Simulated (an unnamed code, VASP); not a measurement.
**TiO2: VASP beside the unnamed code**

```
Ti O
1.0
    -1.89928    1.89928    4.85127
     1.89928   -1.89928    4.85127
     1.89928    1.89928   -4.85127
Ti O
2 4
Direct
  0.00000 0.00000 0.00000
  0.75000 0.25000 0.50000
  0.20642 0.20642 0.00000
  0.95642 0.45642 0.50000
  0.54358 0.04358 0.50000
  0.79358 0.79358 0.00000
```

Alike in both runs: functional PBE; k mesh 10 × 10 × 10; occupations gaussian, width 0.02 eV; no spin polarisation.

The unnamed code relaxed the structure, and its values are those at the end. VASP's run is a single point on that final structure, the one shown.

|  | VASP | unnamed code |
| --- | --- | --- |
| version | VASP 6.6.1 | unnamed code |
| potentials or method | VASP PAW PBE potentials, release 64 (Ti_sv, O) | scalar-relativistic, plane waves, PAW |
| plane-wave cutoff (eV) | 600 | 420 |
| valence electrons in the cell | 48 | 48 |

```csv
,VASP,unnamed code,unnamed code less VASP
gap on the k mesh at the Fermi level (eV),2.11,2.14,+0.025
least direct gap on the mesh (eV),2.41,2.43,+0.021
pressure (GPa),0.5,0.0,-0.44
rms of the force components (eV/Å),0.009,0.000,-0.0091
```

The functional is the same, so the differences come from potentials, cutoffs and numerics.

Cost of the runs:

- unnamed code: 21 s of wall time on 4 threads of an Arm Neoverse V1, started by `dft run input.yaml --threads 4 --pin off --max-ram 12288MiB --backend cpu --events-out ev --progress --plain --runs-dir out`.

Each time is that of a single run on a host shared with other jobs, which can slow it. The unnamed code's time covers its whole relaxation, of 7 steps. The unnamed code was a development build. These times show the scale of the cost.
